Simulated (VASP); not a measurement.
Set up this calculation in VASP 6.6.1, as the native input.

* Task: relaxation of cell and atoms
* Functional: PBE
* Potentials or basis: VASP PAW PBE potentials, release 64 (Hf_pv, Ti_sv, O)
* Cutoff: 600 eV
* k mesh: 6 × 6 × 6
* Occupations: gaussian, width 0.02 eV
* Spin: no spin polarisation
* Dipole correction: no
* Further INCAR settings: ALGO = Normal; EDIFF = 1e-07; IBRION = 2; EDIFFG = -0.01; NSW = 100; ISIF = 3

The structure of HfTi3O8 lies in POSCAR:

```
HfTi3O8
1.0
    3.3127290000     -3.3355810000      0.0000000000
    3.3127290000      3.3355810000      0.0000000000
    0.0000000000      0.0000000000      6.0781560000
Hf Ti O
1 3 8
Direct
    0.5000000000      0.5000000000      0.0000000000
    0.0000000000      0.0000000000      0.7444380000
    0.0000000000      0.0000000000      0.2555620000
    0.5000000000      0.5000000000      0.5000000000
    0.6994540000      0.6994540000      0.7362420000
    0.6994540000      0.6994540000      0.2637580000
    0.8132770000      0.1867230000      0.0000000000
    0.8062600000      0.1937400000      0.5000000000
    0.3005460000      0.3005460000      0.7362420000
    0.3005460000      0.3005460000      0.2637580000
    0.1867230000      0.8132770000      0.0000000000
    0.1937400000      0.8062600000      0.5000000000
```

One way to write it, as run:

INCAR

```
  PREC = Accurate
  ENCUT = 600
  EDIFF = 1E-7
  ISMEAR = 0
  SIGMA = 0.02
  LREAL = False
  LASPH = True
  NELM = 80
  ALGO = Normal
  ISIF = 3
  LWAVE = False
  LCHARG = False
  GGA = PE
  IBRION = 2
  NSW = 100
  EDIFFG = -0.01
  KPAR = 4
```

KPOINTS

```
Automatic mesh
0
Gamma
  6 6 6
```

Potentials or basis: VASP PAW PBE potentials, release 64 (Hf_pv, Ti_sv, O).

Command:

```bash
$ cat potpaw_PBE.64/Hf_pv/POTCAR potpaw_PBE.64/Ti_sv/POTCAR potpaw_PBE.64/O/POTCAR > POTCAR
$ mpirun -np 4 vasp_std > vasp.out
```

It gave:

- Relaxed volume: 11.17 Å³/atom
- Relaxed cell: a = 4.696 Å, b = 4.696 Å, c = 6.076 Å, α = 90.00°, β = 90.00°, γ = 90.38°
- Space group after relaxing (to 0.1 Å): Cmmm (No. 65)
- Energy gained by relaxing: 0.3 meV/atom
- Ionic steps: 8
- Pressure after relaxing: 0.0 GPa
- Band gap on the k mesh: 1.93 eV (least direct gap 2.05 eV)

Caveat: spin-orbit coupling is left out, which moves the levels of the heavy elements.

Wall time 17 min on 4 MPI ranks on AMD EPYC 9755 128-Core Processor, on a shared host, peak memory 0.54 GiB a rank.
